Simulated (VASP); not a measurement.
# Li (Im-3m) in VASP: relaxation of cell and atoms with LDA

Aim: the relaxation of cell and atoms of Li with LDA.

All numbers are computed with VASP 6.6.1; they aren't measurements. Logs are shortened: lines on timing, memory, paths and dates and some standing lists are left out, and cuts for length are marked.

**1. The cell of the first run**

The structure is cubic, space group Im-3m (No. 229). Conventional cell: a = 3.362 Å, b = 3.362 Å, c = 3.362 Å, α = 90.00°, β = 90.00°, γ = 90.00°. Within 3.8 Å of Li (site symmetry m-3m) lie 14 Li at 2.91 to 3.36 Å.

**2. Relaxation of cell and atoms, LDA**

Contents of INCAR:

```
SYSTEM = Li
  PREC = Accurate
  ENCUT = 750
  EDIFF = 1E-7
  ISMEAR = 0
  SIGMA = 0.1
  LREAL = .False.
  LASPH = .True.
  NELM = 120
  ALGO = Normal
  ISIF = 3
  LWAVE = .False.
  LCHARG = .False.
  IBRION = 2
  NSW = 100
  EDIFFG = -0.002
  GGA_COMPAT = .False.
  NELMIN = 4
```

Contents of KPOINTS:

```
Automatic mesh
0
Gamma
  18 18 18
  0 0 0
```

Contents of POSCAR:

```
Li
1.0
   -1.6812405539      1.6812405539      1.6812405539
    1.6812405539     -1.6812405539      1.6812405539
    1.6812405539      1.6812405539     -1.6812405539
Li
1
Direct
    0.0000000000      0.0000000000      0.0000000000
```

Potentials or basis: VASP PAW LDA potentials, release 64 (Li_sv).

Run with:

```
$ cat potpaw_LDA.64/Li_sv/POTCAR > POTCAR
$ mpirun -np 1 vasp_std > vasp.out
```

OUTCAR:

```text
SYSTEM = Li
   PREC = Accurate
   ENCUT = 750
   EDIFF = 1E-7
   ISMEAR = 0
   LREAL = .False.
   LASPH = .True.
   NELM = 120
   ISIF = 3
   IBRION = 2
   NSW = 100
   EDIFFG = -0.002
   NELMIN = 4

 ion  position               nearest neighbor table
   1  0.000  0.000  0.000-

  LATTYP: Found a body centered cubic cell.
 ALAT       =     3.3624811078

  Lattice vectors:

 A1 = (  -1.6812405539,   1.6812405539,   1.6812405539)
 A2 = (   1.6812405539,  -1.6812405539,   1.6812405539)
 A3 = (   1.6812405539,   1.6812405539,  -1.6812405539)

Analysis of symmetry for initial positions (statically):
=====================================================================
 Subroutine PRICEL returns:
 Original cell was already a primitive cell.

 Routine SETGRP: Setting up the symmetry group for a
 body centered cubic supercell.

 Subroutine GETGRP returns: Found 48 space group operations
 (whereof 48 operations were pure point group operations)
 out of a pool of 48 trial point group operations.

The static configuration has the point symmetry O_h .

Analysis of symmetry for dynamics (positions and initial velocities):
=====================================================================
 Subroutine PRICEL returns:
 Original cell was already a primitive cell.

 Routine SETGRP: Setting up the symmetry group for a
 body centered cubic supercell.

 Subroutine GETGRP returns: Found 48 space group operations
 (whereof 48 operations were pure point group operations)
 out of a pool of 48 trial point group operations.

The dynamic configuration has the point symmetry O_h .

 Subroutine INISYM returns: Found 48 space group operations
 (whereof 48 operations are pure point group operations),
 and found     1 'primitive' translations

----------------------------------------------------------------------------------------

                                     Primitive cell

  volume of cell :      19.0086

  direct lattice vectors                    reciprocal lattice vectors
    -1.681240554  1.681240554  1.681240554     0.000000000  0.297399440  0.297399440
     1.681240554 -1.681240554  1.681240554     0.297399440  0.000000000  0.297399440
     1.681240554  1.681240554 -1.681240554     0.297399440  0.297399440  0.000000000

  length of vectors
     2.911994059  2.911994059  2.911994059     0.420586322  0.420586322  0.420586322

  position of ions in fractional coordinates (direct lattice)
     0.000000000  0.000000000  0.000000000

  ion indices of the primitive-cell ions
   primitive index   ion index
                 1           1

----------------------------------------------------------------------------------------

 KPOINTS: Automatic mesh

Automatic generation of k-mesh.
 Grid dimensions read from file:
 generate k-points for:   18   18   18

 Generating k-lattice:

  Cartesian coordinates                     Fractional coordinates (reciprocal lattice)
     0.000000000  0.016522191  0.016522191     0.055555556  0.000000000  0.000000000
     0.016522191  0.000000000  0.016522191     0.000000000  0.055555556  0.000000000
     0.016522191  0.016522191  0.000000000     0.000000000  0.000000000  0.055555556

  Length of vectors
     0.023365907  0.023365907  0.023365907

  Shift w.r.t. Gamma in fractional coordinates (k-lattice)
     0.000000000  0.000000000  0.000000000

 Subroutine IBZKPT returns following result:
 ===========================================

 Found    195 irreducible k-points:

 Following reciprocal coordinates:
            Coordinates               Weight
  0.000000  0.000000  0.000000      1.000000
  0.055556  0.000000  0.000000     12.000000
  0.111111  0.000000  0.000000     12.000000
  0.166667  0.000000  0.000000     12.000000
  0.222222  0.000000  0.000000     12.000000
  0.277778  0.000000  0.000000     12.000000
[... 16 lines left out ...]
  0.333333  0.111111 -0.000000     48.000000
  0.388889  0.111111 -0.000000     48.000000
 [... further k-points ...]
   k-points           NKPTS =    195   k-points in BZ     NKDIM =    195   number of bands    NBANDS=      5
   number of dos      NEDOS =    301   number of ions     NIONS =      1
   total plane-waves  NPLWV =  21952
   dimension x,y,z NGX =    28 NGY =   28 NGZ =   28
   dimension x,y,z NGXF=    56 NGYF=   56 NGZF=   56
   ions per type =               1
   NGX,Y,Z   is equivalent  to a cutoff of  15.99, 15.99, 15.99 a.u.
   NGXF,Y,Z  is equivalent  to a cutoff of  31.97, 31.97, 31.97 a.u.
 SYSTEM =  Li
   PREC   = accura    normal or accurate (medium, high low for compatibility)
   ISTART =      0    job   : 0-new  1-cont  2-samecut
   ICHARG =      2    charge: 1-file 2-atom 10-const
   ISPIN  =      1    spin polarized calculation?
   LNONCOLLINEAR =      F non collinear calculations
   LSORBIT =      F    spin-orbit coupling
   LASPH  =      T    aspherical Exc in radial PAW
   ENCUT  =  750.0 eV  55.12 Ry    7.42 a.u.   6.50  6.50  6.50*2*pi/ulx,y,z
   NELM   =    120;   NELMIN=  4; NELMDL= -5     # of ELM steps
   EDIFF  = 0.1E-06   stopping-criterion for ELM
   LREAL  =      F    real-space projection
   EDIFFG = -.2E-02   stopping-criterion for IOM
   NSW    =    100    number of steps for IOM
   IBRION =      2    ionic relax: 0-MD 1-quasi-New 2-CG
   NFREE  =      1    steps in history (QN), initial steepest desc. (CG)
   ISIF   =      3    stress and relaxation
   ISYM   =      2    0-nonsym 1-usesym 2-fastsym
   POTIM  = 0.5000    time-step for ionic-motion
   TEBEG  =    0.0;   TEEND  =   0.0 temperature during run
   PSTRESS=    0.0 pullay stress
   NELECT =       3.0000    total number of electrons
   NUPDOWN=      -1.0000    fix difference up-down
   EMIN   =  10.00;   EMAX   =-10.00  energy-range for DOS
   EFERMI =   0.00;   METHOD = LEGACY
   ISMEAR =     0;   SIGMA  =   0.10  broadening in eV -4-tet -1-fermi 0-gaus
   EFERMI_NEDOS =   21; number of points for ismear=-14 and -15
   IALGO  =     38    algorithm
   IMIX   =      4    mixing-type and parameters
     AMIX     =   0.40;   BMIX     =  1.00
     AMIX_MAG =   1.60;   BMIX_MAG =  1.00
  volume/ion in A,a.u.               =      19.01       128.28
  Fermi-wavevector in a.u.,A,eV,Ry     =   0.884706  1.671851 10.649332  0.782704
  Thomas-Fermi vector in A             =   2.005641
   LORBIT       =      0    0 simple, 1 ext, 2 COOP (PROOUT), +10 PAW based schemes
   GGA     = CA    functional components
   LHFCALC =     F    Hartree Fock is set to
   AEXX    =    0.0000 exact exchange contribution
   IVDW    =     0    specifies the selected vdW correction
   LEPSILON=     F    determine dielectric tensor
   LRPA    =     F    only Hartree local field effects (RPA)
 conjugate gradient relaxation of ions
 non-spin polarized calculation
 Gauss-broadening in eV      SIGMA  =   0.10
  energy-cutoff  :      750.00
  volume of cell :       19.01
 maximum number of plane-waves:       935
 NGX is ok and might be reduce to    28

--------------------------------------- Ionic step        1  -------------------------------------------

 number of electron       2.9999997 magnetization

 Free energy of the ion-electron system (eV)
  ---------------------------------------------------
  ext. energy  EPLUGINS =         0.00000000
  ---------------------------------------------------
  free energy    TOTEN  =        -2.04630091 eV

  energy without entropy =       -2.04373277  energy(sigma->0) =       -2.04501684

------------------------ aborting loop because EDIFF is reached ----------------------------------------

  FORCE on cell =-STRESS in cart. coord.  units (eV):
  Direction    XX          YY          ZZ          XY          YZ          ZX
  --------------------------------------------------------------------------------------
  -------------------------------------------------------------------------------------
  Total       -0.0181518     -0.0181518     -0.0181518      0.0000000      0.0000000     -0.0000000
  in kB       -1.5299586     -1.5299586     -1.5299586      0.0000000      0.0000000     -0.0000000
  external PRESSURE =      -1.5299586 kB  Pullay stress =       0.0000000 kB
[... 55 lines left out ...]
  energy  without entropy=       -2.0437741210  energy(sigma->0) =       -2.04505820

--------------------------------------- Ionic step        3  -------------------------------------------

 number of electron       2.9999997 magnetization

 Free energy of the ion-electron system (eV)
  ---------------------------------------------------
  ext. energy  EPLUGINS =         0.00000000
  ---------------------------------------------------
  free energy    TOTEN  =        -2.04638977 eV

  energy without entropy =       -2.04382146  energy(sigma->0) =       -2.04510561

 E-fermi :   0.8232     XC(G=0):  -7.3323

 val. band max:        0.8027150599   @ k =   0.2778   0.2222   0.0000
 cond. band min:       0.8479871990   @ k =   0.3333   0.1667  -0.0000
 fundamental gap:      0.0452721391
 Fermi energy:         0.8232200891

 k-point     1 :       0.0000    0.0000    0.0000
  band No.  band energies     occupation
      1     -44.6852      2.00000
      2      -2.7823      2.00000
      3      15.9362      0.00000
      4      15.9362      0.00000
      5      15.9362      0.00000

 k-point     2 :       0.0556    0.0000    0.0000
  band No.  band energies     occupation
      1     -44.6843      2.00000
      2      -2.7230      2.00000
      3      15.5438      0.00000
      4      15.6268      0.00000
      5      15.8336      0.00000
[... 169 lines left out ...]
 k-point    24 :       0.3889    0.1111   -0.0000
  band No.  band energies     occupation
      1     -44.6563      2.00000
      2       0.9229      0.15861
      3       4.8602      0.00000
      4      10.4231      0.00000
      5      12.2046      0.00000

 [... further k-points ...]

------------------------ aborting loop because EDIFF is reached ----------------------------------------

  FORCE on cell =-STRESS in cart. coord.  units (eV):
  Direction    XX          YY          ZZ          XY          YZ          ZX
  --------------------------------------------------------------------------------------
  -------------------------------------------------------------------------------------
  Total       -0.0001055     -0.0001055     -0.0001055      0.0000000      0.0000000     -0.0000000
  in kB       -0.0089819     -0.0089819     -0.0089819      0.0000000      0.0000000     -0.0000000
  external PRESSURE =      -0.0089819 kB  Pullay stress =       0.0000000 kB
[... 16 lines left out ...]
  FREE ENERGIE OF THE ION-ELECTRON SYSTEM (eV)
  ---------------------------------------------------
  free  energy   TOTEN  =        -2.0463897689 eV

  energy  without entropy=       -2.0438214569  energy(sigma->0) =       -2.04510561

 reached required accuracy - stopping structural energy minimisation
```

Wall time 60 s (1 thread of Intel Xeon 8481C, shared host); peak memory 0.15 GiB.

What came out:

```
Free energy                           : -2.0464 eV
Relaxed volume                        : 18.83 Å³/atom
Relaxed cell                          : a = 2.903 Å, b = 2.903 Å, c = 2.903 Å, α = 109.47°, β = 109.47°, γ = 109.47°
Space group after relaxing (to 0.1 Å) : Im-3m (No. 229)
Energy gained by relaxing             : 0.1 meV/atom
Ionic steps                           : 3
Pressure after relaxing               : 0.0 GPa
Band gap on the k mesh                : zero (an odd number of electrons rules out a gap without spin polarisation)
```

Final structure:
```
Li
1.0
    -1.67589    1.67589    1.67589
     1.67589   -1.67589    1.67589
     1.67589    1.67589   -1.67589
Li
1
Cartesian
  0.0000 0.0000 0.0000
```

The gap in the log of VASP goes by the Fermi energy; the results here count the filled bands.